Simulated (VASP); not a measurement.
# SiO2 (Ama2) in VASP: notebook

SiO2 is run at these levels: LDA; tasks: single point.

All numbers are computed with VASP 6.6.1; they aren't measurements. Logs are shortened: lines on timing, memory, paths and dates and some standing lists are left out, and cuts for length are marked.

**1. The cell of the first run**

Symmetry: Ama2, No. 40, orthorhombic system. Conventional cell: a = 7.566 Å, b = 8.116 Å, c = 3.980 Å, α = 90.00°, β = 90.00°, γ = 90.00°. Si (site symmetry 1) has 4 O at 1.59 to 1.60 Å within 2.1 Å. Within 2.1 Å of O (site symmetry 2) lie 2 Si at 1.60 Å. Within 2.1 Å of O (site symmetry 1) lie 2 Si at 1.59 Å. Within 2.1 Å of O (site symmetry m) lie 2 Si at 1.60 Å.

**2. Single point, LDA**

Contents of INCAR:

```
PREC = Accurate
ENCUT = 600
EDIFF = 1E-6
ISMEAR = 0
SIGMA = 0.02
LREAL = F
LASPH = T
NELM = 120
ALGO = Normal
ISIF = 2
LWAVE = F
LCHARG = F
GGA = CA
NBANDS = 44
GGA_COMPAT = F
```

Contents of KPOINTS:

```
Automatic mesh
0
Gamma
  4 6 6
```

Contents of POSCAR:

```
SiO2
1.0
    7.5661359751      0.0000000000      0.0000000000
    0.0000000000      4.0577884166      1.9900393798
    0.0000000000     -4.0577884166      1.9900393798
Si O
4 8
Direct
    0.9331340595      0.6583546262      0.3507613058
    0.4331340595      0.3507613058      0.6583546262
    0.5668659405      0.6583546262      0.3507613058
    0.0668659405      0.3507613058      0.6583546262
    0.0000000000      0.7212480118      0.7212480118
    0.5863622376      0.0516797427      0.4298056013
    0.2500000000      0.1925528314      0.4377535831
    0.4136377624      0.4298056013      0.0516797427
    0.7500000000      0.4377535831      0.1925528314
    0.0863622376      0.4298056013      0.0516797427
    0.5000000000      0.7212480118      0.7212480118
    0.9136377624      0.0516797427      0.4298056013
```

Potentials or basis: VASP PAW LDA potentials, release 64 (Si, O).

On the command line:

```
cat potpaw_LDA.64/Si/POTCAR potpaw_LDA.64/O/POTCAR > POTCAR
mpirun -np 1 vasp_std > vasp.out
```

OUTCAR:

```text
PREC = Accurate
   ENCUT = 600
   EDIFF = 1E-6
   ISMEAR = 0
   LREAL = F
   LASPH = T
   NELM = 120
   ISIF = 2
   GGA = CA

 ion  position               nearest neighbor table
   1  0.933  0.658  0.351-  10 1.59  12 1.59   9 1.60   5 1.60   4 2.69   4 2.72   4 2.72   3 2.77

   2  0.433  0.351  0.658-   6 1.59   8 1.59   7 1.60  11 1.60   3 2.69   3 2.72   3 2.72   4 2.77

   3  0.567  0.658  0.351-   8 1.59   6 1.59   9 1.60  11 1.60   2 2.69   2 2.72   2 2.72   1 2.77

   4  0.067  0.351  0.658-  12 1.59  10 1.59   7 1.60   5 1.60   1 2.69   1 2.72   1 2.72   2 2.77

   5  0.000  0.721  0.721-   1 1.60   4 1.60
   6  0.586  0.052  0.430-   2 1.59   3 1.59
   7  0.250  0.193  0.438-   2 1.60   4 1.60
   8  0.414  0.430  0.052-   3 1.59   2 1.59
   9  0.750  0.438  0.193-   1 1.60   3 1.60
  10  0.086  0.430  0.052-   1 1.59   4 1.59
  11  0.500  0.721  0.721-   2 1.60   3 1.60
  12  0.914  0.052  0.430-   4 1.59   1 1.59

  LATTYP: Found a base centered orthorhombic cell.
 ALAT       =     3.9800787596
 B/A-ratio  =     2.0390493062
 C/A-ratio  =     1.9010015711

  Lattice vectors:

 A1 = (   0.0000000000,   4.0577884166,   1.9900393798)
 A2 = (   0.0000000000,  -4.0577884166,   1.9900393798)
 A3 = (   7.5661359751,   0.0000000000,   0.0000000000)

Analysis of symmetry for initial positions (statically):
=====================================================================
 Subroutine PRICEL returns:
 Original cell was already a primitive cell.

 Routine SETGRP: Setting up the symmetry group for a
 base centered orthorhombic supercell.

 Subroutine GETGRP returns: Found  4 space group operations
 (whereof  2 operations were pure point group operations)
 out of a pool of  8 trial point group operations.

The static configuration has the point symmetry C_2 .
 The point group associated with its full space group is C_2v.

Analysis of symmetry for dynamics (positions and initial velocities):
=====================================================================
 Subroutine PRICEL returns:
 Original cell was already a primitive cell.

 Routine SETGRP: Setting up the symmetry group for a
 base centered orthorhombic supercell.

 Subroutine GETGRP returns: Found  4 space group operations
 (whereof  2 operations were pure point group operations)
 out of a pool of  8 trial point group operations.

The dynamic configuration has the point symmetry C_2 .
 The point group associated with its full space group is C_2v.

 Subroutine INISYM returns: Found  4 space group operations
 (whereof  2 operations are pure point group operations),
 and found     1 'primitive' translations

----------------------------------------------------------------------------------------

                                     Primitive cell

  volume of cell :     122.1955

  direct lattice vectors                    reciprocal lattice vectors
     7.566135975  0.000000000  0.000000000     0.132167860  0.000000000  0.000000000
     0.000000000  4.057788417  1.990039380     0.000000000  0.123219830  0.251251309
     0.000000000 -4.057788417  1.990039380     0.000000000 -0.123219830  0.251251309

  length of vectors
     7.566135975  4.519502580  4.519502580     0.132167860  0.279839860  0.279839860

  position of ions in fractional coordinates (direct lattice)
     0.933134059  0.658354626  0.350761306
     0.433134059  0.350761306  0.658354626
     0.566865941  0.658354626  0.350761306
     0.066865941  0.350761306  0.658354626
     0.000000000  0.721248012  0.721248012
     0.586362238  0.051679743  0.429805601
     0.250000000  0.192552831  0.437753583
     0.413637762  0.429805601  0.051679743
     0.750000000  0.437753583  0.192552831
     0.086362238  0.429805601  0.051679743
     0.500000000  0.721248012  0.721248012
     0.913637762  0.051679743  0.429805601

  ion indices of the primitive-cell ions
   primitive index   ion index
                 1           1
                 2           2
                 3           3
                 4           4
                 5           5
                 6           6
                 7           7
                 8           8
                 9           9
                10          10
                11          11
                12          12

----------------------------------------------------------------------------------------

 KPOINTS: Automatic mesh

Automatic generation of k-mesh.
 Grid dimensions read from file:
 generate k-points for:    4    6    6

 Generating k-lattice:

  Cartesian coordinates                     Fractional coordinates (reciprocal lattice)
     0.033041965  0.000000000  0.000000000     0.250000000  0.000000000  0.000000000
     0.000000000  0.020536638  0.041875218     0.000000000  0.166666667  0.000000000
     0.000000000 -0.020536638  0.041875218     0.000000000  0.000000000  0.166666667

  Length of vectors
     0.033041965  0.046639977  0.046639977

  Shift w.r.t. Gamma in fractional coordinates (k-lattice)
     0.000000000  0.000000000  0.000000000

 Subroutine IBZKPT returns following result:
 ===========================================

 Found     39 irreducible k-points:

 Following reciprocal coordinates:
            Coordinates               Weight
  0.000000  0.000000  0.000000      1.000000
  0.250000  0.000000  0.000000      2.000000
  0.500000  0.000000  0.000000      1.000000
  0.000000  0.166667  0.000000      4.000000
  0.250000  0.166667  0.000000      8.000000
  0.500000  0.166667  0.000000      4.000000
[... 16 lines left out ...]
  0.250000 -0.333333  0.166667      8.000000
  0.500000 -0.333333  0.166667      4.000000
 [... further k-points ...]
   k-points           NKPTS =     39   k-points in BZ     NKDIM =     39   number of bands    NBANDS=     44
   number of dos      NEDOS =    301   number of ions     NIONS =     12
   total plane-waves  NPLWV =  77760
   dimension x,y,z NGX =    60 NGY =   36 NGZ =   36
   dimension x,y,z NGXF=   120 NGYF=   72 NGZF=   72
   ions per type =               4   8
   NGX,Y,Z   is equivalent  to a cutoff of  13.18, 13.24, 13.24 a.u.
   NGXF,Y,Z  is equivalent  to a cutoff of  26.37, 26.48, 26.48 a.u.
 SYSTEM =  unknown system
   PREC   = accura    normal or accurate (medium, high low for compatibility)
   ISTART =      0    job   : 0-new  1-cont  2-samecut
   ICHARG =      2    charge: 1-file 2-atom 10-const
   ISPIN  =      1    spin polarized calculation?
   LNONCOLLINEAR =      F non collinear calculations
   LSORBIT =      F    spin-orbit coupling
   LASPH  =      T    aspherical Exc in radial PAW
   ENCUT  =  600.0 eV  44.10 Ry    6.64 a.u.  15.11  9.03  9.03*2*pi/ulx,y,z
   NELM   =    120;   NELMIN=  2; NELMDL= -5     # of ELM steps
   EDIFF  = 0.1E-05   stopping-criterion for ELM
   LREAL  =      F    real-space projection
   EDIFFG = 0.1E-04   stopping-criterion for IOM
   NSW    =      0    number of steps for IOM
   IBRION =     -1    ionic relax: 0-MD 1-quasi-New 2-CG
   NFREE  =      0    steps in history (QN), initial steepest desc. (CG)
   ISIF   =      2    stress and relaxation
   ISYM   =      2    0-nonsym 1-usesym 2-fastsym
   POTIM  = 0.5000    time-step for ionic-motion
   TEBEG  =    0.0;   TEEND  =   0.0 temperature during run
   PSTRESS=    0.0 pullay stress
   NELECT =      64.0000    total number of electrons
   NUPDOWN=      -1.0000    fix difference up-down
   EMIN   =  10.00;   EMAX   =-10.00  energy-range for DOS
   EFERMI =   0.00;   METHOD = LEGACY
   ISMEAR =     0;   SIGMA  =   0.02  broadening in eV -4-tet -1-fermi 0-gaus
   EFERMI_NEDOS =   21; number of points for ismear=-14 and -15
   IALGO  =     38    algorithm
   IMIX   =      4    mixing-type and parameters
     AMIX     =   0.40;   BMIX     =  1.00
     AMIX_MAG =   1.60;   BMIX_MAG =  1.00
  volume/ion in A,a.u.               =      10.18        68.72
  Fermi-wavevector in a.u.,A,eV,Ry     =   1.319623  2.493725 23.693238  1.741404
  Thomas-Fermi vector in A             =   2.449507
   LORBIT       =      0    0 simple, 1 ext, 2 COOP (PROOUT), +10 PAW based schemes
   GGA     = CA    functional components
   LHFCALC =     F    Hartree Fock is set to
   AEXX    =    0.0000 exact exchange contribution
   IVDW    =     0    specifies the selected vdW correction
   LEPSILON=     F    determine dielectric tensor
   LRPA    =     F    only Hartree local field effects (RPA)
 non-spin polarized calculation
 Gauss-broadening in eV      SIGMA  =   0.02
  energy-cutoff  :      600.00
  volume of cell :      122.20
 maximum number of plane-waves:      4118
   NGX = 31   NGY = 19   NGZ = 19

 number of electron      63.9999999 magnetization

 Free energy of the ion-electron system (eV)
  ---------------------------------------------------
  ext. energy  EPLUGINS =         0.00000000
  ---------------------------------------------------
  free energy    TOTEN  =      -101.23749813 eV

  energy without entropy =     -101.23749813  energy(sigma->0) =     -101.23749813

 E-fermi :   2.9362     XC(G=0): -10.9472

 val. band max:        2.8320412804   @ k =   0.0000   0.3333   0.3333
 cond. band min:       8.9624961467   @ k =   0.0000   0.0000   0.0000
 fundamental gap:      6.1304548663
 Fermi energy:         2.9361617852

 k-point     1 :       0.0000    0.0000    0.0000
  band No.  band energies     occupation
      1     -17.2385      2.00000
      2     -16.5629      2.00000
      3     -15.3562      2.00000
      4     -14.5215      2.00000
      5     -14.3648      2.00000
      6     -14.3167      2.00000
[... 36 lines left out ...]
     43      16.2129      0.00000
     44      16.3690      0.00000
[... 1040 lines left out ...]
      4     -15.0565      2.00000
      5     -14.5635      2.00000
      6     -14.5481      2.00000
[... 36 lines left out ...]
     43      15.5624      0.00000
     44      15.5801      0.00000

 [... further k-points ...]

------------------------ aborting loop because EDIFF is reached ----------------------------------------

  FORCE on cell =-STRESS in cart. coord.  units (eV):
  Direction    XX          YY          ZZ          XY          YZ          ZX
  --------------------------------------------------------------------------------------
  -------------------------------------------------------------------------------------
  Total       15.9300642     15.9531921     15.7668720      0.0000000      0.0000000      0.0000000
  in kB      208.8684785    209.1717217    206.7287694      0.0000000      0.0000000      0.0000000
  external PRESSURE =     208.2563232 kB  Pullay stress =       0.0000000 kB

 VOLUME and BASIS-vectors are now :
 -----------------------------------------------------------------------------
  energy-cutoff  :      600.00
  volume of cell :      122.20
      direct lattice vectors                 reciprocal lattice vectors
     7.566135975  0.000000000  0.000000000     0.132167860  0.000000000  0.000000000
     0.000000000  4.057788417  1.990039380     0.000000000  0.123219830  0.251251309
     0.000000000 -4.057788417  1.990039380     0.000000000 -0.123219830  0.251251309

 POSITION                                       TOTAL-FORCE (eV/Angst)
 -----------------------------------------------------------------------------------
      7.06022      1.24815      2.00818        -0.018216     -0.015888     -0.005915
      3.27715     -1.24815      2.00818        -0.018216      0.015888     -0.005915
      4.28898      1.24815      2.00818         0.018216     -0.015888     -0.005915
      0.50592     -1.24815      2.00818         0.018216      0.015888     -0.005915
      0.00000      0.00000      2.87062         0.000000     -0.000000      0.086070
      4.43650     -1.53435      0.95817         0.059817      0.042982     -0.006034
      1.89153     -0.99497      1.25433         0.000000      0.023094     -0.062172
      3.12964      1.53435      0.95817        -0.059817     -0.042982     -0.006034
      5.67460      0.99497      1.25433         0.000000     -0.023094     -0.062172
      0.65343      1.53435      0.95817         0.059817     -0.042982     -0.006034
      3.78307      0.00000      2.87062         0.000000     -0.000000      0.086070
      6.91271     -1.53435      0.95817        -0.059817      0.042982     -0.006034
 -----------------------------------------------------------------------------------
    total drift:                               -0.000000      0.000001      0.000010

  FREE ENERGIE OF THE ION-ELECTRON SYSTEM (eV)
  ---------------------------------------------------
  free  energy   TOTEN  =      -101.2374981286 eV

  energy  without entropy=     -101.2374981286  energy(sigma->0) =     -101.23749813
```

It took 3 min on 1 thread of Oxide Virtual Turin-like, shared host; peak memory 0.29 GiB.

What came out:

- Free energy: -101.2375 eV
- Pressure: 20.8 GPa
- Largest force: 0.086 eV/Å
- Band gap on the k mesh: 6.13 eV (least direct gap 6.32 eV)

Forces on the atoms (eV/Å):
```
Si  -0.018 -0.016 -0.006
Si  -0.018  0.016 -0.006
Si   0.018 -0.016 -0.006
Si   0.018  0.016 -0.006
O    0.000  0.000  0.086
O    0.060  0.043 -0.006
O    0.000  0.023 -0.062
O   -0.060 -0.043 -0.006
O    0.000 -0.023 -0.062
O    0.060 -0.043 -0.006
O    0.000  0.000  0.086
O   -0.060  0.043 -0.006
```

Stress tensor (GPa, compression positive):
```
20.89  0.00  0.00
 0.00 20.92  0.00
 0.00  0.00 20.67
```

Caveat: the cell stands under pressure. A k mesh can miss the band edges.

(Continued in part 2 of 2.)
